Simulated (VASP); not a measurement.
# B16P16H (a cell with a defect) in VASP: further runs

The runs below take B16P16H (a cell with a defect) through single point, with PBE.

Everything below comes from runs of VASP 6.6.1. Logs are shortened: lines on timing, memory, paths and dates and some standing lists are left out, and cuts for length are marked.

### Step 1. The cell of the first run

The cell holds a defect, 33 atoms: a = 7.878 Å, b = 7.878 Å, c = 7.878 Å, α = 109.47°, β = 109.47°, γ = 109.47°.

### Step 2. Single point, PBE, collinear spin

The input, INCAR:

```
SYSTEM = B16P16H
  PREC = Accurate
  ENCUT = 420
  EDIFF = 1E-6
  ISMEAR = -1
  SIGMA = 0.01
  LREAL = Auto
  LASPH = .TRUE.
  NELM = 200
  ALGO = Normal
  ISIF = 2
  LWAVE = .FALSE.
  LCHARG = .FALSE.
  ISPIN = 2
  MAGMOM = 0.01 0.02 0.02 0.01 0 0.01 0 0.01 0.01 0 0.01 0.02 0 0.02 0 0.01 0.01 0.01 0.03 0.01 0.01 0 0.04 0 0.01 0.01 0.01 0.04 0.01 0 0.01 0 0.06
  LORBIT = 11
  NUPDOWN = 1.0
  GGA = PE
  NBANDS = 90
  GGA_COMPAT = .FALSE.
```

The input, KPOINTS:

```
Automatic mesh
0
G
  1 1 1
  0 0 0
```

The input, POSCAR:

```
B16P16H
1.0
   -4.5480984000      4.5480984000     -4.5480984000
    4.5480984000      4.5480984000      4.5480984000
    4.5480984000     -4.5480984000     -4.5480984000
B P H
16 16 1
Direct
    0.0026805709      0.0016881781     -0.0009693062
   -0.0088464445      0.2407427025      0.7362510011
    0.0044941860      0.5007468616      0.4978388330
   -0.0017444653      0.7469163376      0.2475463152
    0.2548786104      0.0014012450      0.7487779948
    0.2512456635      0.2502654736      0.4961440588
    0.2644379902      0.5025605866      0.2474889286
    0.2466395626      0.7461264470     -0.0042458404
    0.4984607413     -0.0020385443      0.4994289482
    0.5022356157      0.2453657335      0.2475580783
    0.4974518581      0.4955429284     -0.0073980369
    0.5024406464      0.7520317722      0.7588560529
    0.7553213888     -0.0001448957      0.2475526915
    0.7542516011      0.2504984281     -0.0026754039
    0.7536486018      0.5001826698      0.7463338964
    0.7524647004      0.7505442275      0.5025745485
    0.0040693930     -0.0013198923      0.7483136249
    0.0009324776      0.2487059207      0.4938463952
    0.0076232959      0.5004546516      0.2476007335
   -0.0001362108      0.7499688221     -0.0011185994
    0.2485194691     -0.0013455074      0.4962400330
    0.2540405678      0.2493693848      0.2475872114
    0.2382425367      0.4880692555     -0.0246875705
    0.2500405444      0.7504984941      0.7502636706
    0.5021365633     -0.0070895564      0.2476000739
    0.5033762022      0.2497460257     -0.0008583807
    0.5033479487      0.4979664688      0.7468896231
    0.5105384263      0.7603570099      0.5198426446
    0.7546464914      0.0024261788      0.0012644845
    0.7473812572      0.2478292906      0.7449120934
    0.7517906825      0.4981739181      0.4959956451
    0.7461216099      0.7471397277      0.2475939175
    0.4344826840      0.6066539809      0.2476628474
```

Potentials or basis: VASP PAW PBE potentials, release 64 (B, P, H).

Run with:

```
> cat potpaw_PBE.64/B/POTCAR potpaw_PBE.64/P/POTCAR potpaw_PBE.64/H/POTCAR > POTCAR
> mpirun -np 1 vasp_gam > vasp.out
```

OUTCAR:

```text
SYSTEM = B16P16H
   PREC = Accurate
   ENCUT = 420
   EDIFF = 1E-6
   ISMEAR = -1
   LREAL = Auto
   LASPH = .TRUE.
   NELM = 200
   ISIF = 2
   ISPIN = 2
   LORBIT = 11
   NUPDOWN = 1.0
   GGA = PE

 ion  position               nearest neighbor table
   1  0.003  0.002  0.999-  29 1.96  22 1.96  17 1.97  20 1.98
   2  0.991  0.241  0.736-  23 1.93  18 1.96  30 1.96  17 1.97
   3  0.004  0.501  0.498-  24 1.96  18 1.97  19 1.98  31 1.98
   4  0.998  0.747  0.248-  19 1.97  20 1.97  21 1.97  32 1.99
   5  0.255  0.001  0.749-  26 1.96  21 1.97  17 1.97  24 1.97
   6  0.251  0.250  0.496-  18 1.96  22 1.96  27 1.97  21 1.98
   7  0.264  0.503  0.247-  33 1.32  22 1.97  19 2.02  23 2.04  28 2.05
   8  0.247  0.746  0.996-  24 1.95  23 1.96  20 1.96  25 1.98
   9  0.498  0.998  0.499-  30 1.95  28 1.96  21 1.96  25 1.98
  10  0.502  0.245  0.248-  22 1.97  26 1.97  31 1.97  25 1.99
  11  0.497  0.496  0.993-  27 1.96  26 1.97  23 1.98  32 1.98
  12  0.502  0.752  0.759-  28 1.93  29 1.96  24 1.96  27 1.97
  13  0.755  1.000  0.248-  18 1.95  29 1.95  32 1.97  25 1.98
  14  0.754  0.250  0.997-  30 1.96  29 1.97  19 1.98  26 1.98
  15  0.754  0.500  0.746-  31 1.96  20 1.97  27 1.97  30 1.97
  16  0.752  0.751  0.503-  17 1.96  31 1.97  28 1.98  32 1.98
  17  0.004  0.999  0.748-  16 1.96   5 1.97   1 1.97   2 1.97
  18  0.001  0.249  0.494-  13 1.95   2 1.96   6 1.96   3 1.97
  19  0.008  0.500  0.248-   4 1.97   3 1.98  14 1.98   7 2.02
  20  1.000  0.750  0.999-   8 1.96  15 1.97   4 1.97   1 1.98
  21  0.249  0.999  0.496-   9 1.96   5 1.97   4 1.97   6 1.98
  22  0.254  0.249  0.248-   6 1.96   1 1.96  10 1.97   7 1.97
  23  0.238  0.488  0.975-  33 1.83   2 1.93   8 1.96  11 1.98   7 2.04
  24  0.250  0.750  0.750-   8 1.95  12 1.96   3 1.96   5 1.97
  25  0.502  0.993  0.248-  13 1.98   9 1.98   8 1.98  10 1.99
  26  0.503  0.250  0.999-   5 1.96  11 1.97  10 1.97  14 1.98
  27  0.503  0.498  0.747-  11 1.96  15 1.97   6 1.97  12 1.97
  28  0.511  0.760  0.520-  33 1.83  12 1.93   9 1.96  16 1.98   7 2.05
  29  0.755  0.002  0.001-  13 1.95  12 1.96   1 1.96  14 1.97
  30  0.747  0.248  0.745-   9 1.95   2 1.96  14 1.96  15 1.97
  31  0.752  0.498  0.496-  15 1.96  16 1.97  10 1.97   3 1.98
  32  0.746  0.747  0.248-  13 1.97  16 1.98  11 1.98   4 1.99
  33  0.434  0.607  0.248-   7 1.32  28 1.83  23 1.83

  LATTYP: Found a body centered cubic cell.
 ALAT       =     9.0961968000

  Lattice vectors:

 A1 = (  -4.5480984000,   4.5480984000,  -4.5480984000)
 A2 = (   4.5480984000,   4.5480984000,   4.5480984000)
 A3 = (   4.5480984000,  -4.5480984000,  -4.5480984000)

Analysis of symmetry for initial positions (statically):
=====================================================================
 Subroutine PRICEL returns:
 Original cell was already a primitive cell.

 Routine SETGRP: Setting up the symmetry group for a
 body centered cubic supercell.

 Subroutine GETGRP returns: Found  1 space group operations
[... 217 lines left out ...]
 E-fermi :   7.7487     XC(G=0): -10.8973

 val. band max:        7.9698608695   @ k =   0.0000   0.0000   0.0000
 cond. band min:       8.2208582201   @ k =   0.0000   0.0000   0.0000
 fundamental gap:      0.2509973506
 Fermi energy:         8.2310270458

 spin component 1

 k-point     1 :       0.0000    0.0000    0.0000
  band No.  band energies     occupation
      1      -8.1208      1.00000
      2      -5.9475      1.00000
      3      -5.4493      1.00000
      4      -5.2600      1.00000
      5      -5.2136      1.00000
      6      -5.2072      1.00000
[... 68 lines left out ...]
     75      11.1047      0.00000
     76      11.1218      0.00000
 Fermi energy:         7.7487354619

 spin component 2

 k-point     1 :       0.0000    0.0000    0.0000
  band No.  band energies     occupation
      1      -8.0682      1.00000
      2      -5.8358      1.00000
      3      -5.3721      1.00000
      4      -5.2262      1.00000
      5      -5.1845      1.00000
      6      -5.1653      1.00000
[... 68 lines left out ...]
     75      11.1445      0.00000
     76      11.1778      0.00000
 [bands above 76 left out]

------------------------ aborting loop because EDIFF is reached ----------------------------------------

  FORCE on cell =-STRESS in cart. coord.  units (eV):
  Direction    XX          YY          ZZ          XY          YZ          ZX
  --------------------------------------------------------------------------------------
  -------------------------------------------------------------------------------------
  Total        9.4783891     -0.6668578      9.4743253     -0.8465139     -0.8303151     -8.1016772
  in kB       40.3548340     -2.8391889     40.3375324     -3.6040858     -3.5351187    -34.4933973
  external PRESSURE =      25.9510592 kB  Pullay stress =       0.0000000 kB

 VOLUME and BASIS-vectors are now :
 -----------------------------------------------------------------------------
  energy-cutoff  :      420.00
  volume of cell :      376.31
      direct lattice vectors                 reciprocal lattice vectors
    -4.548098400  4.548098400 -4.548098400     0.000000000  0.109936056 -0.109936056
     4.548098400  4.548098400  4.548098400     0.109936056  0.109936056  0.000000000
     4.548098400 -4.548098400 -4.548098400     0.109936056  0.000000000 -0.109936056

 POSITION                                       TOTAL-FORCE (eV/Angst)
 -----------------------------------------------------------------------------------
      4.53918     -4.52382     -4.54820         0.000005     -0.001248     -0.000038
     -0.06440      2.25424     -6.76148         0.001424     -0.001298      0.003482
      4.52123      0.03367     -0.00721         0.000874     -0.000180     -0.001507
     -0.01725      6.81135     -2.26898         0.000936     -0.002024     -0.001055
      2.25268     -2.23993     -4.55836        -0.001150      0.005255     -0.002107
      2.25205      0.02441     -2.26097        -0.000269     -0.002039      0.000220
[... 25 lines left out ...]
      1.13071      5.66542     -1.12145        -0.000179     -0.002876      0.001835
      1.90945      3.60880     -0.34334        -0.004648      0.000517     -0.003273
 -----------------------------------------------------------------------------------
    total drift:                               -0.005242     -0.000709     -0.002064

  FREE ENERGIE OF THE ION-ELECTRON SYSTEM (eV)
  ---------------------------------------------------
  free  energy   TOTEN  =      -202.7284343689 eV

  energy  without entropy=     -202.7284343689  energy(sigma->0) =     -202.72843437

 total charge

# of ion       s       p       d       tot
------------------------------------------
    1        0.653   1.290   0.000   1.943
    2        0.667   1.307   0.000   1.974
    3        0.655   1.282   0.000   1.936
    4        0.657   1.277   0.000   1.934
    5        0.651   1.295   0.000   1.946
    6        0.653   1.290   0.000   1.943
[... 25 lines left out ...]
   32        0.983   1.570   0.000   2.553
   33        0.550   0.038   0.000   0.588
--------------------------------------------------
tot         26.799  45.958   0.000  72.757

 magnetization (x)

# of ion       s       p       d       tot
------------------------------------------
    1        0.004   0.005   0.000   0.009
    2        0.011   0.004   0.000   0.015
    3        0.006   0.010   0.000   0.016
    4        0.006   0.005   0.000   0.011
    5       -0.000   0.002   0.000   0.001
    6        0.004   0.005   0.000   0.009
[... 25 lines left out ...]
   32       -0.001  -0.002   0.000  -0.002
   33        0.056   0.000   0.000   0.057
--------------------------------------------------
tot          0.174   0.207   0.000   0.381
```

Run time: 1.8 min. Hardware: 1 thread of Intel Xeon 8481C, shared host; peak memory 0.49 GiB.

What came out:

| Property | Result |
| --- | --- |
| Free energy | -202.7284 eV |
| Pressure | 2.6 GPa |
| Largest force | 0.019 eV/Å |
| Net moment | 1.00 μB per cell |
| Site moments | B +0.01, +0.02, +0.00, -0.01 (each value once); P +0.00, +0.01, +0.03, -0.00, +0.06 (each value once); H +0.06 μB |
| Valence electrons inside the program's atomic spheres | B 1.94, 1.97, 1.93, 1.95, 1.96 (each value once); P 2.58, 2.57, 2.55, 2.54, 2.56 (each value once); H 0.59 |

Forces on the atoms (eV/Å):
```
B    0.000 -0.001  0.000
B    0.001 -0.001  0.003
B    0.001  0.000 -0.002
B    0.001 -0.002 -0.001
B   -0.001  0.005 -0.002
B    0.000 -0.002  0.000
B    0.009 -0.016  0.005
B    0.002  0.001  0.002
B    0.001  0.001  0.003
B    0.004 -0.001  0.003
B    0.001  0.000 -0.003
B    0.005  0.000  0.000
B    0.000  0.009 -0.001
B   -0.001  0.000  0.000
B   -0.001  0.006 -0.004
B   -0.002  0.000  0.000
P   -0.003  0.002  0.002
P    0.003 -0.004 -0.003
P   -0.008  0.015 -0.007
P    0.004 -0.003  0.002
P   -0.001 -0.001  0.003
P    0.000 -0.001  0.001
P   -0.009  0.004  0.013
P   -0.001 -0.004 -0.002
P   -0.005  0.000 -0.004
P    0.004  0.002 -0.004
P    0.001  0.001 -0.002
P    0.012  0.002 -0.008
P   -0.004 -0.006  0.002
P   -0.002 -0.005  0.001
P   -0.005  0.002  0.004
P    0.000 -0.003  0.002
H   -0.005  0.001 -0.003
```

Caveat: the k points lie up to 0.98 Å⁻¹ apart, too coarse for converged energies, forces and pressures; the total moment is fixed, so each spin has its own Fermi level and the state may be an excited one.

### Step 3. Single point, PBE

The input, INCAR:

```
PREC     = Accurate       # precision mode
ENCUT    = 420            # plane-wave cutoff, eV
EDIFF    = 1E-6           # SCF threshold, eV
ISMEAR   = -1             # smearing method
SIGMA    = 0.01           # smearing width, eV
LREAL    = Auto         
LASPH    = T              # aspherical terms in the spheres
NELM     = 120            # most SCF steps
ALGO     = Normal         # electronic algorithm
ISIF     = 2              # what is computed and relaxed
LWAVE    = F              # write WAVECAR
LCHARG   = F              # write CHGCAR
GGA      = PE             # functional
NELECT   = 128.0        
NBANDS   = 86             # bands
GGA_COMPAT= F
```

The input, KPOINTS:

```
Automatic mesh
0
Gamma
  1 1 1
```

The input, POSCAR:

```
B16P16H
1.0
   -4.5480984000      4.5480984000     -4.5480984000
    4.5480984000      4.5480984000      4.5480984000
    4.5480984000     -4.5480984000     -4.5480984000
B P H
16 16 1
Direct
    0.0061012312     -0.0040676341     -0.0010122912
    0.0002079990      0.2442420771      0.7326895126
    0.0059063146      0.4970944560      0.4970607056
    0.0040698328      0.7485124992      0.2439748225
    0.2508934283     -0.0054769044      0.7412644150
    0.2529063575      0.2500299906      0.4970556486
    0.2143213304      0.4594612553      0.2012989649
    0.2516828792      0.7475905754     -0.0026057044
    0.5105910857      0.0067369914      0.5045867082
    0.5044065230      0.2484194273      0.2440607925
    0.5035055970      0.4959400175     -0.0024761997
    0.5046943355      0.7487544685      0.7491285809
    0.7478410098     -0.0077726990      0.2381893277
    0.7505011325      0.2495351684     -0.0015741744
    0.7505318047      0.4957812698      0.7416316015
    0.7616515069      0.7537918485      0.5037660355
    0.0116912598      0.0060423055      0.7541200076
   -0.0016190283      0.2425595057      0.4855002697
   -0.0018618770      0.4990600027      0.2465406201
    0.0007004026      0.7444503619     -0.0068318663
    0.2565052242      0.0009427017      0.4962664176
    0.2558758403      0.2443123262      0.2475282857
    0.2460056713      0.4901506748     -0.0243085110
    0.2567179505      0.7502424530      0.7500822761
    0.5056804620      0.0001810647      0.2502918582
    0.4994753412      0.2445161477     -0.0072033402
    0.5058420680      0.5007598340      0.7501448298
    0.5513915442      0.7954052841      0.5454441135
    0.7591349607      0.0032862086     -0.0018151542
    0.7624437061      0.2567667621      0.7547032184
    0.7569042482      0.5005009346      0.4963037959
    0.7559436269      0.7500839252      0.2502422771
    0.3758215741      0.6277062959      0.3138369873
```

Potentials or basis: VASP PAW PBE potentials, release 64 (B, P, H).

Run with:

```
> cat potpaw_PBE.64/B/POTCAR potpaw_PBE.64/P/POTCAR potpaw_PBE.64/H/POTCAR > POTCAR
> mpirun -np 1 vasp_gam > vasp.out
```

OUTCAR:

```text
PREC = Accurate
   ENCUT = 420
   EDIFF = 1E-6
   ISMEAR = -1
   LREAL = Auto
   LASPH = T
   NELM = 120
   ISIF = 2
   GGA = PE
   NELECT = 128.0

 ion  position               nearest neighbor table
   1  0.006  0.996  0.999-  20 1.95  22 1.96  29 1.96  17 1.97
   2  0.000  0.244  0.733-  23 1.93  18 1.94  17 1.97  30 1.97
   3  0.006  0.497  0.497-  18 1.96  19 1.96  31 1.97  24 1.99
   4  0.004  0.749  0.244-  20 1.96  19 1.96  32 1.98  21 1.99
   5  0.251  0.995  0.741-  17 1.95  21 1.96  24 1.96  26 1.97
[... 343 lines left out ...]
  Total       -1.3451333     -3.6792128     -1.2059157      1.7105676     -1.9659539     -3.9328321
  in kB       -5.7269892    -15.6644784     -5.1342617      7.2828487     -8.3701717    -16.7442785
  external PRESSURE =      -8.8419098 kB  Pullay stress =       0.0000000 kB

 VOLUME and BASIS-vectors are now :
 -----------------------------------------------------------------------------
  energy-cutoff  :      420.00
  volume of cell :      376.31
      direct lattice vectors                 reciprocal lattice vectors
    -4.548098400  4.548098400 -4.548098400     0.000000000  0.109936056 -0.109936056
     4.548098400  4.548098400  4.548098400     0.109936056  0.109936056  0.000000000
     4.548098400 -4.548098400 -4.548098400     0.109936056  0.000000000 -0.109936056

 POSITION                                       TOTAL-FORCE (eV/Angst)
 -----------------------------------------------------------------------------------
      9.04534      0.01385     -0.04165        -0.002127     -0.000039     -0.000152
      4.44224     -2.22056     -2.22245        -0.001970     -0.002648      0.001424
      4.49465      0.02702     -0.02671        -0.001901     -0.001525      0.001228
      4.49542      2.31320      2.27618        -0.004309     -0.000736      0.002961
      6.75344      2.29293      0.01076         0.002057      0.001371      0.000652
      2.24758      0.02675     -2.27374        -0.002647     -0.002553      0.003094
[... 25 lines left out ...]
      1.11148      5.71143     -1.16478         0.001285      0.004030     -0.003375
      2.57296      3.13678     -0.28176         0.034032     -0.003705     -0.032443
 -----------------------------------------------------------------------------------
    total drift:                               -0.002955      0.001144     -0.004412

  FREE ENERGIE OF THE ION-ELECTRON SYSTEM (eV)
  ---------------------------------------------------
  free  energy   TOTEN  =      -211.0031522846 eV

  energy  without entropy=     -211.0031522846  energy(sigma->0) =     -211.00315228
```

OSZICAR:

```text
N       E                     dE             d eps       ncg     rms          rms(c)
DAV:   1     0.734467576237E+03    0.73447E+03   -0.57159E+04   172   0.119E+03
DAV:   2    -0.139142083573E+03   -0.87361E+03   -0.80556E+03   248   0.245E+02
DAV:   3    -0.221104674108E+03   -0.81963E+02   -0.79362E+02   208   0.730E+01
DAV:   4    -0.223194721853E+03   -0.20900E+01   -0.20669E+01   208   0.136E+01
DAV:   5    -0.223251666652E+03   -0.56945E-01   -0.56876E-01   208   0.188E+00    0.294E+01
DAV:   6    -0.212667387839E+03    0.10584E+02   -0.21719E+01   184   0.110E+01    0.160E+01
DAV:   7    -0.211113105673E+03    0.15543E+01   -0.49712E+00   216   0.538E+00    0.478E+00
DAV:   8    -0.210991189575E+03    0.12192E+00   -0.43494E-01   192   0.187E+00    0.140E+00
DAV:   9    -0.211001134251E+03   -0.99447E-02   -0.45655E-02   192   0.654E-01    0.348E-01
DAV:  10    -0.211002059288E+03   -0.92504E-03   -0.27307E-03   208   0.158E-01    0.176E-01
DAV:  11    -0.211003009289E+03   -0.95000E-03   -0.10338E-03   184   0.102E-01    0.460E-02
DAV:  12    -0.211003117365E+03   -0.10808E-03   -0.97707E-05   200   0.314E-02    0.332E-02
DAV:  13    -0.211003148931E+03   -0.31566E-04   -0.32567E-05   184   0.193E-02    0.973E-03
DAV:  14    -0.211003152140E+03   -0.32090E-05   -0.42174E-06   176   0.661E-03    0.543E-03
DAV:  15    -0.211003152285E+03   -0.14500E-06   -0.23178E-07   104   0.163E-03
   1 F= -.21100315E+03 E0= -.21100315E+03  d E =-.452654E-13
```

stdout:

```text
POSCAR found type information on POSCAR B P H
 POSCAR found :  3 types and      33 ions
 scaLAPACK will be used
 LDA part: xc-table for (Slater+PW92), standard interpolation
 POSCAR, INCAR and KPOINTS ok, starting setup
 FFT: planning ... GRIDC
 FFT: planning ... GRID_SOFT
 FFT: planning ... GRID
 WAVECAR not read
 entering main loop
 the old and the new charge density differ
 old charge density:   129.00000 new  128.00000
    0.294E+01
```

It took 36 s on 1 thread of Intel Xeon 8481C, shared host; peak memory 0.37 GiB.

Results:

| Item | Value |
| --- | --- |
| Free energy | -211.0032 eV |
| Largest force | 0.047 eV/Å |

Forces in eV/Å, atoms in the order of the input:
```
B   -0.002  0.000  0.000
B   -0.002 -0.003  0.001
B   -0.002 -0.002  0.001
B   -0.004 -0.001  0.003
B    0.002  0.001  0.001
B   -0.003 -0.003  0.003
B   -0.021 -0.031  0.016
B    0.000 -0.004  0.006
B    0.007  0.004  0.005
B   -0.005 -0.003  0.002
B   -0.001 -0.002 -0.002
B    0.003 -0.010 -0.002
B    0.002  0.001 -0.001
B    0.001 -0.002  0.005
B    0.002  0.001  0.000
B   -0.006  0.001 -0.003
P    0.001 -0.003  0.006
P    0.003  0.004 -0.002
P   -0.002  0.000  0.001
P    0.003  0.003  0.001
P   -0.002  0.005 -0.001
P    0.001  0.004  0.002
P   -0.002  0.008  0.001
P   -0.003  0.005 -0.004
P    0.000  0.000 -0.005
P    0.001  0.003 -0.002
P    0.005  0.003  0.002
P    0.000  0.013 -0.008
P   -0.005  0.004  0.006
P   -0.004  0.000  0.001
P    0.000  0.005  0.002
P    0.001  0.004 -0.003
H    0.034 -0.004 -0.032
```

Levels at points of the mesh, in eV from the Fermi level:
```
           k point  band 62  band 63  band 64  band 65  band 66  band 67
(0.00, 0.00, 0.00)    -0.35    -0.32    -0.31     0.37     1.14     1.20
```

Caveat: the k points lie up to 0.98 Å⁻¹ apart, too coarse for converged energies, forces and pressures; the cell carries a net charge on a neutralising background, which shifts energy and pressure; the cell is charged against a uniform background, so pressure and absolute levels hang on convention.
